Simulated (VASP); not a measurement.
Set up this calculation in VASP 6.6.1, as the native input.

```yaml
Task: single point
Functional: PBEsol
Potentials_or_basis: VASP PAW PBE potentials, release 64 (Sr_sv)
Cutoff: 500 eV
k_mesh: 11 × 11 × 11
Occupations: fermi-dirac, width 0.001 eV
Spin: no spin polarisation
Dipole_correction: no
Further_INCAR_settings: ALGO = Normal; EDIFF = 1e-06; NBANDS = 11
```

The structure of Sr lies in POSCAR:

```
Sr
1.0
    0.0000000000      2.7935126345      2.7935126345
    2.7935126345      0.0000000000      2.7935126345
    2.7935126345      2.7935126345      0.0000000000
Sr
1
Direct
    0.0000000000      0.0000000000      0.0000000000
```

The input as run:

INCAR

```
SYSTEM = Sr
PREC = Accurate
ENCUT = 500
EDIFF = 1E-6
ISMEAR = -1
SIGMA = 0.001
LREAL = .False.
LASPH = .True.
NELM = 120
ALGO = Normal
ISIF = 2
LWAVE = .False.
LCHARG = .False.
GGA = PS
NBANDS = 11
GGA_COMPAT = .False.
```

KPOINTS

```
regular mesh
0
Gamma
  11 11 11
  0 0 0
```

Potentials or basis: VASP PAW PBE potentials, release 64 (Sr_sv).

Command:

```bash
$ cat potpaw_PBE.64/Sr_sv/POTCAR > POTCAR
$ mpirun -np 1 vasp_std > vasp.out
```

It gave:

```yaml
Pressure: 2.9 GPa
```

Caveat: the PAW data sets were made with another functional, which shifts forces and pressure a little.

It took 32 s on 1 thread of AMD EPYC (Zen 3) (shared host), peak memory 0.15 GiB.
